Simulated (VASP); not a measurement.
Write the native input for VASP 6.6.1 that does the following.

- Task: single point
- Functional: PBE
- Potentials or basis: VASP PAW PBE potentials, release 64 (Ru_pv)
- Cutoff: 500 eV
- k mesh: 8 × 8 × 8
- Occupations: gaussian, width 0.1 eV
- Spin: no spin polarisation
- Dipole correction: no
- Further INCAR settings: ALGO = Normal; EDIFF = 1e-06; NBANDS = 13

The structure of Ru lies in POSCAR:

```
Ru
1.0
    0.0000000000      1.9600915709      1.9600915709
    1.9600915709      0.0000000000      1.9600915709
    1.9600915709      1.9600915709      0.0000000000
Ru
1
Direct
    0.0000000000      0.0000000000      0.0000000000
```

This isn't the form of Ru at room conditions, which is hcp.

This cell differs from its parent crystal: Nb replaced by Ru, lengths x 0.934, strained.

The input as run:

INCAR

```
SYSTEM = Ru
ALGO = Normal
EDIFF = 1E-6
ENCUT = 500
GGA = PE
GGA_COMPAT = .False.
ISIF = 2
ISMEAR = 0
LASPH = .True.
LCHARG = .True.
LELF = .True.
LREAL = .False.
LVHAR = .True.
LWAVE = .False.
NBANDS = 13
NELM = 120
PREC = Accurate
SIGMA = 0.1
```

KPOINTS

```
k-points
0
Gamma
  8 8 8
  0 0 0
```

Potentials or basis: VASP PAW PBE potentials, release 64 (Ru_pv).

Launch:

```sh
$ cat potpaw_PBE.64/Ru_pv/POTCAR > POTCAR
$ mpirun -np 1 vasp_std > vasp.out
```

Results of the run:

```yaml
Pressure: -21.9 GPa
Band_gap_on_the_k_mesh: zero (bands 7 and 8 overlap by 2.64 eV)
```

Caveat: the cell differs from its parent crystal (Nb replaced by Ru, lengths x 0.934, strained); the cell stands under tension; an empty level that is flat over the whole mesh can mark a ghost state of the potentials, or a narrow d or f band.

Wall time 5.8 s on 1 thread of AMD EPYC 7R13 Processor (Zen 3), on a shared host, peak memory 0.09 GiB.
